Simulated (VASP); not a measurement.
Write the native input for VASP 6.6.1 that does the following.

```
Task                   : single point
Functional             : PBEsol
Potentials or basis    : VASP PAW PBE potentials, release 64 (W_sv)
Cutoff                 : 500 eV
k mesh                 : 4 × 4 × 4
Occupations            : gaussian, width 0.1 eV
Spin                   : no spin polarisation
Dipole correction      : no
Further INCAR settings : ALGO = Normal; EDIFF = 1e-06; NBANDS = 66
```

The structure of W lies in POSCAR:

```
W
1.0
    5.0830000000      0.0000000000      0.0000000000
    0.0000000000      5.0830000000      0.0000000000
    0.0000000000      0.0000000000      5.0830000000
W
8
Direct
    0.0000000000      0.0000000000      0.0000000000
    0.5000000000      0.5000000000      0.5000000000
    0.0000000000      0.5000000000      0.2500000000
    0.0000000000      0.5000000000      0.7500000000
    0.2500000000      0.0000000000      0.5000000000
    0.7500000000      0.0000000000      0.5000000000
    0.5000000000      0.7500000000      0.0000000000
    0.5000000000      0.2500000000      0.0000000000
```

These files were run (other wordings do the same):

INCAR

```
SYSTEM = W
PREC = Accurate
ENCUT = 500
EDIFF = 1E-6
ISMEAR = 0
SIGMA = 0.1
LREAL = .False.
LASPH = .True.
NELM = 120
ALGO = Normal
ISIF = 2
LWAVE = .False.
LCHARG = .True.
GGA = PS
LELF = .True.
LVHAR = .True.
NBANDS = 66
GGA_COMPAT = .False.
```

KPOINTS

```
Automatic mesh
0
Gamma
  4 4 4
  0 0 0
```

Potentials or basis: VASP PAW PBE potentials, release 64 (W_sv).

Command:

```bash
$ cat potpaw_PBE.64/W_sv/POTCAR > POTCAR
$ mpirun -np 1 vasp_std > vasp.out
```

Results of the run:

- Pressure: -8.7 GPa
- Band gap on the k mesh: zero (bands 56 and 57 overlap by 0.79 eV)

Caveat: the cell stands under tension; the PAW data sets were made with another functional, which shifts forces and pressure a little; spin-orbit coupling is left out, which moves the levels of the heavy elements.

Wall time 77 s on 1 thread of Intel(R) Xeon(R) Processor (Emerald Rapids) (shared host), peak memory 0.26 GiB.
